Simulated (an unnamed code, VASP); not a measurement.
Given: the input of a run of VASP 6.6.1 on Eu2CoSi3.

File INCAR:

```
PREC = Accurate
ENCUT = 520
EDIFF = 1E-7
ISMEAR = -1
SIGMA = 0.05
LREAL = False
LASPH = True
NELM = 150
ALGO = Normal
ISIF = 2
LWAVE = False
LCHARG = True
ISPIN = 2
MAGMOM = 7 7 2 0 0 0
LORBIT = 11
LMAXMIX = 6
GGA = PE
LELF = True
LVHAR = True
NBANDS = 40
```

File KPOINTS:

```
regular mesh
0
Gamma
  8 8 3
```

Contents of POSCAR:

```
Eu2CoSi3
1.0
    3.9801793229      0.0000000000      0.0000000000
   -1.9900896614      3.4469364052      0.0000000000
    0.0000000000      0.0000000000      8.7153119706
Eu Co Si
2 1 3
Direct
    0.6666666667      0.3333333333      0.2602240000
    0.6666666667      0.3333333333      0.7397760000
    0.0000000000      0.0000000000      0.5000000000
    0.3333333333      0.6666666667      0.0000000000
    0.3333333333      0.6666666667      0.5000000000
    0.0000000000      0.0000000000      0.0000000000
```

Potentials or basis: VASP PAW PBE potentials, release 64 (Eu, Co, Si).

The run is started by

```bash
$ cat potpaw_PBE.64/Eu/POTCAR potpaw_PBE.64/Co/POTCAR potpaw_PBE.64/Si/POTCAR > POTCAR
$ mpirun -np 1 vasp_std > vasp.out
```

Problem. Translate it to the unnamed code. Potentials there: unnamed-code PAW.

Solution. As run (the cutoff follows the program's own potentials):

Contents of input.yaml:

```yaml
crystal:
  lattice:
    - [3.9801793229, 0.0, 0.0]
    - [-1.9900896614, 3.4469364052, 0.0]
    - [0.0, 0.0, 8.7153119706]
  atoms:
    - { symbol: Eu, position: [0.6666666667, 0.3333333333, 0.260224], spin: 7.0 }
    - { symbol: Eu, position: [0.6666666667, 0.3333333333, 0.739776], spin: 7.0 }
    - { symbol: Co, position: [0.0, 0.0, 0.5], spin: 2.0 }
    - { symbol: Si, position: [0.3333333333, 0.6666666667, 0.0] }
    - { symbol: Si, position: [0.3333333333, 0.6666666667, 0.5] }
    - { symbol: Si, position: [0.0, 0.0, 0.0] }
hamiltonian:
  xc: pbe
  pseudopotentials: { kind: paw }
magnetization:
  spin_polarized: true
kpoints:
  mp_grid: { grid: [8, 8, 3] }
scf:
  occupations: { method: fermi_dirac, width: 0.05 }
output:
  forces: true
  stress: true
  eigenvalues: true
```

Potentials or basis: unnamed-code PAW.

Launch:

```console
$ dft run input.yaml --threads 2 --pin off --max-ram 5120MiB --backend cpu --events-out ev --progress --plain --runs-dir out
```

Both were run:

|  | VASP | unnamed code | unnamed code less VASP |
| --- | --- | --- | --- |
| gap on the k mesh at the Fermi level (eV) | none | none | - |
| pressure (GPa) | 0.7 | 0.9 | +0.16 |
| traceless stress, the component that is largest in VASP (GPa) | -0.93 | -0.89 | +0.047 |
| rms of the force components (eV/Å) | 0.022 | 0.022 | +0.0003 |
| net moment per atom (μB) | 2.25 | 2.25 | 0.000 |
| size of the moment on the site where the two differ most (μB) | 6.44 | 6.61 | +0.175 |

Site moments also hang on the region over which each program counts them. Atom by atom the forces differ by 0.000 eV/Å (rms over components). A gap of «none» marks a metal or a gap that the smearing closes. The functional is the same, so the differences come from potentials, cutoffs and numerics. VASP's potentials hold 55 valence electrons a cell and the unnamed code's 63, so a difference there can come from the potentials and not from the codes.

Neither program's run includes spin-orbit coupling.

How long it took:

|  | VASP | unnamed code |
| --- | --- | --- |
| wall time | not given | 21 s |
| run on | 1 core | 2 threads |
| processor | Intel Xeon 6975P-C (Granite Rapids) | Arm Neoverse V2 |
| launch command | `mpirun -np 1 vasp_std > vasp.out` | `dft run input.yaml --threads 2 --pin off --max-ram 5120MiB --backend cpu --events-out ev --progress --plain --runs-dir out` |

Each run was timed once on a host shared with other jobs, which can slow it. A time includes anything else that the run computed. The unnamed code was a development build. These times show the scale of the cost.
